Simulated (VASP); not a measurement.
# Al6W (P4/mmm) in VASP: a series of runs, part 2 of 2

VASP 6.6.1.

**4. Relaxation of cell and atoms, PBE**

This run uses another cell than the first one, of 16.96 Å³/atom.

File INCAR:

```
SYSTEM = Al6W
ALGO = Fast
EDIFF = 1E-7
EDIFFG = -0.001
ENCUT = 600
GGA = PE
IBRION = 2
ISIF = 3
ISMEAR = 0
LASPH = .TRUE.
LCHARG = .FALSE.
LREAL = .FALSE.
LWAVE = .FALSE.
NELM = 60
NSW = 80
PREC = Accurate
SIGMA = 0.1
```

File KPOINTS:

```
k-points
0
G
  6 6 8
  0 0 0
```

File POSCAR:

```
Al6W
1.0
    5.6221667466      0.0000000000      0.0000000000
    0.0000000000      5.6221667466      0.0000000000
    0.0000000000      0.0000000000      3.7551476254
Al W
6 1
Direct
    0.7576743037      0.7576743037      0.0000000000
    0.2423256963      0.2423256963      0.0000000000
    0.2423256963      0.7576743037      0.0000000000
    0.7576743037      0.2423256963      0.0000000000
    0.5000000000      0.0000000000      0.5000000000
    0.0000000000      0.5000000000      0.5000000000
    0.5000000000      0.5000000000      0.5000000000
```

Potentials or basis: VASP PAW PBE potentials, release 64 (Al, W_sv).

Run with:

```
cat potpaw_PBE.64/Al/POTCAR potpaw_PBE.64/W_sv/POTCAR > POTCAR
mpirun -np 1 vasp_std > vasp.out
```

OUTCAR:

```text
SYSTEM = Al6W
   EDIFF = 1E-7
   EDIFFG = -0.001
   ENCUT = 600
   GGA = PE
   IBRION = 2
   ISIF = 3
   ISMEAR = 0
   LASPH = .TRUE.
   LREAL = .FALSE.
   NELM = 60
   NSW = 80
   PREC = Accurate

 ion  position               nearest neighbor table
   1  0.758  0.758  0.000-   3 2.72   4 2.72   5 2.73   6 2.73   5 2.73   6 2.73   7 2.78   7 2.78
                             4 2.90   3 2.90
   2  0.242  0.242  0.000-   3 2.72   4 2.72   5 2.73   6 2.73   5 2.73   6 2.73   7 2.78   7 2.78
                             4 2.90   3 2.90
   3  0.242  0.758  0.000-   1 2.72   2 2.72   5 2.73   6 2.73   5 2.73   6 2.73   7 2.78   7 2.78
                             1 2.90   2 2.90
   4  0.758  0.242  0.000-   1 2.72   2 2.72   5 2.73   6 2.73   5 2.73   6 2.73   7 2.78   7 2.78
                             1 2.90   2 2.90
   5  0.500  0.000  0.500-   1 2.73   2 2.73   3 2.73   4 2.73   1 2.73   2 2.73   3 2.73   4 2.73
                             7 2.81   7 2.81
   6  0.000  0.500  0.500-   1 2.73   2 2.73   3 2.73   4 2.73   1 2.73   2 2.73   3 2.73   4 2.73
                             7 2.81   7 2.81
   7  0.500  0.500  0.500-   1 2.78   2 2.78   3 2.78   4 2.78   1 2.78   2 2.78   3 2.78   4 2.78
                             5 2.81   6 2.81   5 2.81   6 2.81

  LATTYP: Found a simple tetragonal cell.
 ALAT       =     5.6221667466
 C/A-ratio  =     0.6679182235

  Lattice vectors:

 A1 = (   5.6221667466,   0.0000000000,   0.0000000000)
 A2 = (   0.0000000000,   5.6221667466,   0.0000000000)
[... 197 lines left out ...]
  Total       -0.0109248     -0.0109248      0.0350201      0.0000000      0.0000000      0.0000000
  in kB       -0.1474650     -0.1474650      0.4727084      0.0000000      0.0000000      0.0000000
  external PRESSURE =       0.0592595 kB  Pullay stress =       0.0000000 kB
[... 233 lines left out ...]
--------------------------------------- Ionic step        7  -------------------------------------------

 number of electron      32.0000001 magnetization

 Free energy of the ion-electron system (eV)
  ---------------------------------------------------
  ext. energy  EPLUGINS =         0.00000000
  ---------------------------------------------------
  free energy    TOTEN  =       -36.01697834 eV

  energy without entropy =      -36.00790339  energy(sigma->0) =      -36.01244087

 E-fermi :   7.9306     XC(G=0): -10.4297

 val. band max:        7.9222936012   @ k =   0.3333   0.3333   0.5000
 cond. band min:       7.9361351957   @ k =   0.0000   0.0000   0.5000
 fundamental gap:      0.0138415945
 Fermi energy:         7.9305974391

 k-point     1 :       0.0000    0.0000    0.0000
  band No.  band energies     occupation
      1     -65.9902      2.00000
      2     -30.2947      2.00000
      3     -30.1763      2.00000
      4     -30.1763      2.00000
      5      -2.8621      2.00000
      6       0.6221      2.00000
[... 541 lines left out ...]
     19       9.5335      0.00000
     20       9.8076      0.00000

 [... further k-points ...]

------------------------ aborting loop because EDIFF is reached ----------------------------------------

  FORCE on cell =-STRESS in cart. coord.  units (eV):
  Direction    XX          YY          ZZ          XY          YZ          ZX
  --------------------------------------------------------------------------------------
  -------------------------------------------------------------------------------------
  Total       -0.0053825     -0.0053825      0.0002565      0.0000000     -0.0000000      0.0000000
  in kB       -0.0726463     -0.0726463      0.0034626      0.0000000     -0.0000000      0.0000000
  external PRESSURE =      -0.0472766 kB  Pullay stress =       0.0000000 kB
[... 22 lines left out ...]
  FREE ENERGIE OF THE ION-ELECTRON SYSTEM (eV)
  ---------------------------------------------------
  free  energy   TOTEN  =       -36.0169783447 eV

  energy  without entropy=      -36.0079033861  energy(sigma->0) =      -36.01244087

 reached required accuracy - stopping structural energy minimisation
```

Run time: 3.5 min. Hardware: 1 thread of Intel Xeon 6975P-C (Granite Rapids), shared host; peak memory 0.36 GiB.

Results:

- Free energy: -36.0170 eV
- Relaxed volume: 16.96 Å³/atom
- Relaxed cell: a = 5.621 Å, b = 5.621 Å, c = 3.757 Å, α = 90.00°, β = 90.00°, γ = 90.00°
- Space group after relaxing (to 0.1 Å): P4/mmm (No. 123)
- Energy gained by relaxing: 0.0 meV/atom
- Ionic steps: 7
- Pressure after relaxing: 0.0 GPa
- Band gap on the k mesh: zero (bands 16 and 17 overlap by 1.81 eV)

Final structure:
```cif
data_structure
_symmetry_space_group_name_H-M 'P 1'
_symmetry_Int_Tables_number 1
_cell_length_a 5.6209
_cell_length_b 5.6209
_cell_length_c 3.7573
_cell_angle_alpha 90.000
_cell_angle_beta 90.000
_cell_angle_gamma 90.000
_cell_volume 118.71
loop_
_atom_site_label
_atom_site_type_symbol
_atom_site_fract_x
_atom_site_fract_y
_atom_site_fract_z
_atom_site_occupancy
Al1 Al 0.75771 0.75771 0.00000 1
Al2 Al 0.24229 0.24229 0.00000 1
Al3 Al 0.24229 0.75771 0.00000 1
Al4 Al 0.75771 0.24229 0.00000 1
Al5 Al 0.50000 0.00000 0.50000 1
Al6 Al 0.00000 0.50000 0.50000 1
W1 W 0.50000 0.50000 0.50000 1
```

Caveat: spin-orbit coupling is left out, which moves the levels of the heavy elements.

**5. Summary**

```tsv
task	cell	gap on the mesh (eV)	pressure (GPa)	relaxed volume (Å³/atom)
relaxation of shape and atoms at fixed volume	relaxed from a = 5.518, b = 5.518, c = 3.665 Å, 7 atoms, atomic positions A	none	7.6	-
relaxation of cell and atoms	relaxed from a = 5.635, b = 5.635, c = 3.740 Å, 7 atoms, atomic positions B	none	0.0	16.96
relaxation of cell and atoms	relaxed from a = 5.622, b = 5.622, c = 3.755 Å, 7 atoms, atomic positions C	none	0.0	16.96
```

Alike in all rows: level PBE; potentials or basis VASP PAW PBE potentials, release 64 (Al, W_sv); no spin polarisation; k mesh 6 × 6 × 8; cutoff (eV) 600; smearing gaussian 0.1 eV.

Caveats: spin-orbit coupling is left out, which moves the levels of the heavy elements.

Absolute energies hang on the potentials; compare differences alone.

The gap in the log of VASP goes by the Fermi energy; the results here count the filled bands.